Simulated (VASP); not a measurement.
SnTe, 8 atoms in the cell. The cell holds a slab with vacuum, 8 atoms: a = 4.455 Å, b = 4.455 Å, c = 23.450 Å, α = 90.00°, β = 90.00°, γ = 90.00°. 

```yaml
Program: VASP 6.6.1
Task: single point
Functional: PBE
Potentials_or_basis: VASP PAW PBE potentials, release 64 (Sn_d, Te)
Cutoff: 400 eV
k_mesh: 6 × 6 × 1
Occupations: gaussian, width 0.03 eV
Spin: no spin polarisation
Dipole_correction: yes
Further_INCAR_settings: ALGO = Normal; EDIFF = 1e-06; NBANDS = 50; NELMDL = -8
```

Potentials or basis: VASP PAW PBE potentials, release 64 (Sn_d, Te).

Command:

```bash
$ cat potpaw_PBE.64/Sn_d/POTCAR potpaw_PBE.64/Te/POTCAR > POTCAR
$ mpirun -np 1 vasp_std > vasp.out
```

Hardware: 1 thread of Intel Xeon 8481C, with other jobs on the host.

Problem. Estimate the wall time of this run.

Solution. It took 5.5 min on 1 thread of Intel Xeon 8481C (shared host), peak memory 0.43 GiB. Counts: scf iterations 31, k points 10.
